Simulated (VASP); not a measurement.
# Si (Ibca) in VASP: a series of runs

The runs below take Si through single point, with PBE.

All numbers are computed with VASP 6.6.1; they aren't measurements. Logs are shortened: lines on timing, memory, paths and dates and some standing lists are left out, and cuts for length are marked.

## Step 1: The cell of the first run

It takes space group Ibca (No. 73, orthorhombic). Conventional cell: a = 6.305 Å, b = 6.305 Å, c = 6.833 Å, α = 90.00°, β = 90.00°, γ = 90.00°. Si (site symmetry 1) has 4 Si at 2.27 to 2.40 Å within 3.0 Å.

## Step 2: Single point, PBE (16.98 Å³/atom)

The input, INCAR:

```
  ALGO = Normal
  EDIFF = 1E-6
  ENCUT = 520
  GGA = PE
  ISIF = 2
  ISMEAR = 0
  LASPH = T
  LCHARG = F
  LREAL = F
  LWAVE = F
  NBANDS = 26
  NELM = 60
  PREC = Accurate
  SIGMA = 0.15
```

The input, KPOINTS:

```
k-points
0
Gamma
  10 10 10
```

The input, POSCAR:

```
Si
1.0
   -3.1526639220      3.1526639220      3.4165418923
    3.1526639220     -3.1526639220      3.4165418923
    3.1526639220      3.1526639220     -3.4165418923
Si
8
Direct
    0.2028545115      0.2028545115      0.2028545115
    0.5000000000      0.0000000000      0.2971454885
    0.2971454885      0.5000000000      0.0000000000
    0.0000000000      0.2971454885      0.5000000000
    0.7971454885      0.7971454885      0.7971454885
    0.5000000000      0.0000000000      0.7028545115
    0.7028545115      0.5000000000      0.0000000000
    0.0000000000      0.7028545115      0.5000000000
```

Potentials or basis: VASP PAW PBE potentials, release 64 (Si).

Run with:

```
$ cat potpaw_PBE.64/Si/POTCAR > POTCAR
$ mpirun -np 1 vasp_std > vasp.out
```

OUTCAR:

```text
EDIFF = 1E-6
   ENCUT = 520
   GGA = PE
   ISIF = 2
   ISMEAR = 0
   LASPH = T
   LREAL = F
   NELM = 60
   PREC = Accurate

 ion  position               nearest neighbor table
   1  0.203  0.203  0.203-   2 2.27   5 2.28   4 2.33   3 2.40
   2  0.500  0.000  0.297-   1 2.27   6 2.28   3 2.33   4 2.40
   3  0.297  0.500  0.000-   4 2.27   7 2.28   2 2.33   1 2.40
   4  0.000  0.297  0.500-   3 2.27   8 2.28   1 2.33   2 2.40
   5  0.797  0.797  0.797-   6 2.27   1 2.28   8 2.33   7 2.40
   6  0.500  0.000  0.703-   5 2.27   2 2.28   7 2.33   8 2.40
   7  0.703  0.500  0.000-   8 2.27   3 2.28   6 2.33   5 2.40
   8  0.000  0.703  0.500-   7 2.27   4 2.28   5 2.33   6 2.40

  LATTYP: Found a body centered tetragonal cell.
 ALAT       =     6.3053278440
 C/A-ratio  =     1.0837000000

  Lattice vectors:

 A1 = (  -3.1526639220,   3.1526639220,   3.4165418923)
 A2 = (   3.1526639220,  -3.1526639220,   3.4165418923)
 A3 = (   3.1526639220,   3.1526639220,  -3.4165418923)

Analysis of symmetry for initial positions (statically):
=====================================================================
 Subroutine PRICEL returns:
 Original cell was already a primitive cell.

 Routine SETGRP: Setting up the symmetry group for a
 body centered tetragonal supercell.

 Subroutine GETGRP returns: Found  8 space group operations
 (whereof  2 operations were pure point group operations)
 out of a pool of 16 trial point group operations.

The static configuration has the point symmetry S_2 .
 The point group associated with its full space group is D_2h.

Analysis of symmetry for dynamics (positions and initial velocities):
=====================================================================
 Subroutine PRICEL returns:
 Original cell was already a primitive cell.

 Routine SETGRP: Setting up the symmetry group for a
 body centered tetragonal supercell.

 Subroutine GETGRP returns: Found  8 space group operations
 (whereof  2 operations were pure point group operations)
 out of a pool of 16 trial point group operations.

The dynamic configuration has the point symmetry S_2 .
 The point group associated with its full space group is D_2h.

 Subroutine INISYM returns: Found  8 space group operations
 (whereof  2 operations are pure point group operations),
 and found     1 'primitive' translations

[... 109 lines left out ...]
   NSW    =      0    number of steps for IOM
   IBRION =     -1    ionic relax: 0-MD 1-quasi-New 2-CG
   NFREE  =      0    steps in history (QN), initial steepest desc. (CG)
   ISIF   =      2    stress and relaxation
   ISYM   =      2    0-nonsym 1-usesym 2-fastsym
   POTIM  = 0.5000    time-step for ionic-motion
   TEBEG  =    0.0;   TEEND  =   0.0 temperature during run
   PSTRESS=    0.0 pullay stress
   NELECT =      32.0000    total number of electrons
   NUPDOWN=      -1.0000    fix difference up-down
   EMIN   =  10.00;   EMAX   =-10.00  energy-range for DOS
   EFERMI =   0.00;   METHOD = LEGACY
   ISMEAR =     0;   SIGMA  =   0.15  broadening in eV -4-tet -1-fermi 0-gaus
   EFERMI_NEDOS =   21; number of points for ismear=-14 and -15
   IALGO  =     38    algorithm
   IMIX   =      4    mixing-type and parameters
     AMIX     =   0.40;   BMIX     =  1.00
     AMIX_MAG =   1.60;   BMIX_MAG =  1.00
  volume/ion in A,a.u.               =      16.98       114.58
  Fermi-wavevector in a.u.,A,eV,Ry     =   1.011092  1.910687 13.909339  1.022308
  Thomas-Fermi vector in A             =   2.144121
   LORBIT       =      0    0 simple, 1 ext, 2 COOP (PROOUT), +10 PAW based schemes
   GGA     = PE    functional components
   LHFCALC =     F    Hartree Fock is set to
   AEXX    =    0.0000 exact exchange contribution
   IVDW    =     0    specifies the selected vdW correction
   LEPSILON=     F    determine dielectric tensor
   LRPA    =     F    only Hartree local field effects (RPA)
 non-spin polarized calculation
 Gauss-broadening in eV      SIGMA  =   0.15
  energy-cutoff  :      520.00
  volume of cell :      135.83
 maximum number of plane-waves:      3697
 NGX is ok and might be reduce to    42

 number of electron      32.0000002 magnetization

 Free energy of the ion-electron system (eV)
  ---------------------------------------------------
  ext. energy  EPLUGINS =         0.00000000
  ---------------------------------------------------
  free energy    TOTEN  =       -41.50521716 eV

  energy without entropy =      -41.49347497  energy(sigma->0) =      -41.49934607

 E-fermi :   7.8807     XC(G=0): -10.2606

 val. band max:        7.8520632526   @ k =   0.4000  -0.0000   0.0000
 cond. band min:       7.8847413836   @ k =  -0.4000   0.5000   0.4000
 fundamental gap:      0.0326781310
 Fermi energy:         7.8807020581

 k-point     1 :       0.0000    0.0000    0.0000
  band No.  band energies     occupation
      1      -5.3306      2.00000
      2      -0.5628      2.00000
      3      -0.5559      2.00000
      4      -0.3947      2.00000
      5       0.1904      2.00000
      6       1.0762      2.00000
[... 685 lines left out ...]
     25      13.0959      0.00000
     26      13.1303      0.00000

 [... further k-points ...]

------------------------ aborting loop because EDIFF is reached ----------------------------------------

  FORCE on cell =-STRESS in cart. coord.  units (eV):
  Direction    XX          YY          ZZ          XY          YZ          ZX
  --------------------------------------------------------------------------------------
  -------------------------------------------------------------------------------------
  Total       11.8157782     12.2208859      0.4108153      0.0000000      0.0000000      0.0000000
  in kB      139.3704872    144.1488487      4.8456839      0.0000000      0.0000000      0.0000000
  external PRESSURE =      96.1216733 kB  Pullay stress =       0.0000000 kB

 VOLUME and BASIS-vectors are now :
 -----------------------------------------------------------------------------
  energy-cutoff  :      520.00
  volume of cell :      135.83
      direct lattice vectors                 reciprocal lattice vectors
    -3.152663922  3.152663922  3.416541892     0.000000000  0.158596036  0.146346808
     3.152663922 -3.152663922  3.416541892     0.158596036  0.000000000  0.146346808
     3.152663922  3.152663922 -3.416541892     0.158596036  0.158596036  0.000000000

 POSITION                                       TOTAL-FORCE (eV/Angst)
 -----------------------------------------------------------------------------------
      0.63953      0.63953      0.69306         0.489737     -0.297792      0.562731
     -0.63953      2.51313      0.69306        -0.489737      0.297792      0.562731
      0.63953     -0.63953      2.72348         0.489737      0.297792     -0.562731
      2.51313      0.63953     -0.69306        -0.489737     -0.297792     -0.562731
      2.51313      2.51313      2.72348        -0.489737      0.297792     -0.562731
      0.63953      3.79220     -0.69306         0.489737     -0.297792     -0.562731
     -0.63953      0.63953      4.10960        -0.489737     -0.297792      0.562731
      3.79220     -0.63953      0.69306         0.489737      0.297792      0.562731
 -----------------------------------------------------------------------------------
    total drift:                                0.000000     -0.000000      0.000000

  FREE ENERGIE OF THE ION-ELECTRON SYSTEM (eV)
  ---------------------------------------------------
  free  energy   TOTEN  =       -41.5052171574 eV

  energy  without entropy=      -41.4934749729  energy(sigma->0) =      -41.49934607
```

stdout:

```text
POSCAR found type information on POSCAR Si
 POSCAR found :  1 types and       8 ions
 scaLAPACK will be used
 LDA part: xc-table for (Slater+PW92), standard interpolation
 POSCAR, INCAR and KPOINTS ok, starting setup
 FFT: planning ... GRIDC
 FFT: planning ... GRID_SOFT
 FFT: planning ... GRID
 WAVECAR not read
 entering main loop
```

Wall time 4 min (1 thread of AMD EPYC 9R45 (Zen 5), shared host); peak memory 0.5 GiB.

Results:

| Quantity | Value |
| --- | --- |
| Free energy | -41.5052 eV |
| Pressure | 9.6 GPa |
| Largest force | 0.803 eV/Å |
| Band gap on the k mesh | zero (bands 16 and 17 overlap by 0.41 eV) |

Forces in eV/Å, atoms in the order of the input:
```
Si   0.490 -0.298  0.563
Si  -0.490  0.298  0.563
Si   0.490  0.298 -0.563
Si  -0.490 -0.298 -0.563
Si  -0.490  0.298 -0.563
Si   0.490 -0.298 -0.563
Si  -0.490 -0.298  0.563
Si   0.490  0.298  0.563
```

Caveat: the stress differs along the axes, from 0 to 14 GPa; semilocal functionals underestimate gaps, and a narrow one can read as zero.

## Step 3: Single point, PBE (16.98 Å³/atom)

The input, INCAR:

```
  PREC = Accurate
  ENCUT = 520
  EDIFF = 1E-6
  ISMEAR = 0
  SIGMA = 0.15
  LREAL = F
  LASPH = T
  NELM = 100
  ALGO = Normal
  ISIF = 2
  LWAVE = F
  LCHARG = F
  GGA = PE
  NBANDS = 26
```

The input, KPOINTS:

```
Automatic mesh
0
Gamma
  10 10 10
```

POSCAR, as its differences from that of step 2:

```diff
@@ -2,5 +2,5 @@
 1.0
-   -3.1526639220      3.1526639220      3.4165418923
-    3.1526639220     -3.1526639220      3.4165418923
-    3.1526639220      3.1526639220     -3.4165418923
+   -3.3261730422      3.3261730422      3.0693924833
+    3.3261730422     -3.3261730422      3.0693924833
+    3.3261730422      3.3261730422     -3.0693924833
 Si
```

Potentials or basis: VASP PAW PBE potentials, release 64 (Si).

Run with:

```
$ cat potpaw_PBE.64/Si/POTCAR > POTCAR
$ mpirun -np 1 vasp_std > vasp.out
```

It took 4.3 min on 1 thread of AMD EPYC 9R45 (Zen 5), shared host; peak memory 0.5 GiB.

It converged, with:

| Property | Result |
| --- | --- |
| Free energy | -41.5218 eV |
| Pressure | 9.6 GPa |
| Largest force | 0.825 eV/Å |
| Band gap on the k mesh | zero (bands 16 and 17 overlap by 0.34 eV) |

Forces in eV/Å, atoms in the order of the input:
```
Si   0.104  0.806 -0.143
Si  -0.104 -0.806 -0.143
Si   0.104 -0.806  0.143
Si  -0.104  0.806  0.143
Si  -0.104 -0.806  0.143
Si   0.104  0.806  0.143
Si  -0.104  0.806 -0.143
Si   0.104 -0.806 -0.143
```

Stress tensor (GPa, compression positive):
```
 5.16  0.00  0.00
 0.00  5.69  0.00
 0.00  0.00 17.95
```

Levels at points of the mesh, in eV from the Fermi level:
| k point | band 14 | band 15 | band 16 | band 17 | band 18 | band 19 |
| --- | --- | --- | --- | --- | --- | --- |
| (0.00, 0.00, 0.00) | -1.80 | -1.74 | -0.19 | 1.12 | 1.21 | 3.00 |
| (0.50, 0.00, 0.00) | -2.10 | -1.66 | -1.66 | 0.78 | 0.78 | 1.90 |
| (0.50, 0.00, 0.50) | -1.97 | -1.22 | -1.22 | 0.09 | 0.09 | 2.12 |
| (0.50, 0.50, 0.00) | -2.29 | -1.17 | -1.17 | 0.34 | 0.34 | 1.96 |
| (0.50, 0.50, 0.50) | -0.49 | -0.10 | 0.15 | 0.62 | 2.37 | 2.66 |

Caveat: the stress differs along the axes, from 5 to 18 GPa; semilocal functionals underestimate gaps, and a narrow one can read as zero.

## Step 4: Single point, PBE (18.46 Å³/atom)

This run uses another cell than the first one, of 18.46 Å³/atom.

The input, INCAR:

```
PREC = Accurate
ENCUT = 520
EDIFF = 1E-6
ISMEAR = 0
SIGMA = 0.15
LREAL = F
LASPH = T
NELM = 80
ALGO = Normal
ISIF = 2
LWAVE = F
LCHARG = F
GGA = PE
NBANDS = 26
```

The input, KPOINTS:

```
regular mesh
0
Gamma
  10 10 10
```

POSCAR, as its differences from that of step 3:

```diff
@@ -2,5 +2,5 @@
 1.0
-   -3.3261730422      3.3261730422      3.0693924833
-    3.3261730422     -3.3261730422      3.0693924833
-    3.3261730422      3.3261730422     -3.0693924833
+   -3.4661007407      3.4661007407      3.0723516966
+    3.4661007407     -3.4661007407      3.0723516966
+    3.4661007407      3.4661007407     -3.0723516966
 Si
```

Run with:

```
$ cat potpaw_PBE.64/Si/POTCAR > POTCAR
$ mpirun -np 1 vasp_std > vasp.out
```

It took 6.7 min on 1 thread of AMD EPYC 9R45 (Zen 5), shared host; peak memory 0.57 GiB.

It converged, with:

```
Free energy            : -41.5328 eV
Pressure               : 0.3 GPa
Largest force          : 0.740 eV/Å
Band gap on the k mesh : zero (bands 16 and 17 overlap by 0.39 eV)
```

Forces in eV/Å, atoms in the order of the input:
```
Si  -0.091  0.610 -0.408
Si   0.091 -0.610 -0.408
Si  -0.091 -0.610  0.408
Si   0.091  0.610  0.408
Si   0.091 -0.610  0.408
Si  -0.091  0.610  0.408
Si   0.091  0.610 -0.408
Si  -0.091 -0.610 -0.408
```

Stress tensor (GPa, compression positive):
```
-5.10  0.00  0.00
 0.00 -4.14  0.00
 0.00  0.00 10.25
```

Levels at points of the mesh, in eV from the Fermi level:
```tsv
k point	band 13	band 14	band 15	band 16	band 17	band 18	band 19	band 20
(0.00, 0.00, 0.00)	-3.79	-1.98	-1.87	0.15	0.79	0.90	3.27	3.44
(0.50, 0.00, 0.00)	-1.89	-1.89	-1.68	-1.68	0.85	0.85	1.80	1.80
(0.50, 0.00, 0.50)	-1.75	-1.75	-1.17	-1.17	0.01	0.01	1.93	1.93
(0.50, 0.50, 0.00)	-2.21	-2.21	-1.05	-1.05	0.32	0.32	1.65	1.65
(0.50, 0.50, 0.50)	-2.47	-0.55	-0.31	-0.02	0.59	1.86	2.36	2.50
```

Caveat: the stress differs along the axes, from -5 to 10 GPa; semilocal functionals underestimate gaps, and a narrow one can read as zero.

## Step 5: Single point, PBE (18.46 Å³/atom)

This run uses another cell than the first one, of 18.46 Å³/atom.

INCAR, as its differences from that of step 4:

```diff
@@ -7,3 +7,3 @@
 LASPH = T
-NELM = 80
+NELM = 60
 ALGO = Normal
```

The input, KPOINTS:

```
Automatic mesh
0
Gamma
  10 10 10
```

POSCAR, as its differences from that of step 4:

```diff
@@ -2,5 +2,5 @@
 1.0
-   -3.4661007407      3.4661007407      3.0723516966
-    3.4661007407     -3.4661007407      3.0723516966
-    3.4661007407      3.4661007407     -3.0723516966
+   -3.3744544446      3.3744544446      3.2415009395
+    3.3744544446     -3.3744544446      3.2415009395
+    3.3744544446      3.3744544446     -3.2415009395
 Si
```

Run with:

```
$ cat potpaw_PBE.64/Si/POTCAR > POTCAR
$ mpirun -np 1 vasp_std > vasp.out
```

Run time: 6.7 min. Hardware: 1 thread of AMD EPYC 9R45 (Zen 5), shared host; peak memory 0.57 GiB.

The run converged. Its results:

* Free energy: -42.0653 eV
* Pressure: 0.0 GPa
* Largest force: 0.229 eV/Å
* Band gap on the k mesh: zero (bands 16 and 17 overlap by 0.11 eV)

Forces on the atoms (eV/Å):
```
Si  -0.054  0.187 -0.119
Si   0.054 -0.187 -0.119
Si  -0.054 -0.187  0.119
Si   0.054  0.187  0.119
Si   0.054 -0.187  0.119
Si  -0.054  0.187  0.119
Si   0.054  0.187 -0.119
Si  -0.054 -0.187 -0.119
```

Stress tensor (GPa, compression positive):
```
-2.00  0.00  0.00
 0.00 -1.91  0.00
 0.00  0.00  3.84
```

Levels at points of the mesh, in eV from the Fermi level:
```csv
k point,band 12,band 13,band 14,band 15,band 16,band 17,band 18,band 19,band 20,band 21
"(0.00, 0.00, 0.00)",-3.99,-3.95,-1.58,-1.49,-0.64,1.39,1.44,2.26,3.53,3.60
"(0.50, 0.00, 0.00)",-2.59,-2.12,-2.12,-1.46,-1.46,0.60,0.60,1.96,1.96,2.06
"(0.50, 0.00, 0.50)",-2.70,-2.03,-2.03,-1.25,-1.25,0.27,0.27,2.03,2.03,2.17
"(0.50, 0.50, 0.00)",-2.61,-2.16,-2.16,-1.20,-1.20,0.39,0.39,1.98,1.98,2.38
"(0.50, 0.50, 0.50)",-2.57,-2.54,-0.56,-0.01,0.15,0.34,2.54,2.70,2.76,2.85
```

Caveat: the stress differs along the axes, from -2 to 4 GPa; semilocal functionals underestimate gaps, and a narrow one can read as zero.

[end of part 1 of 2]

The gap in the log of VASP goes by the Fermi energy; the results here count the filled bands.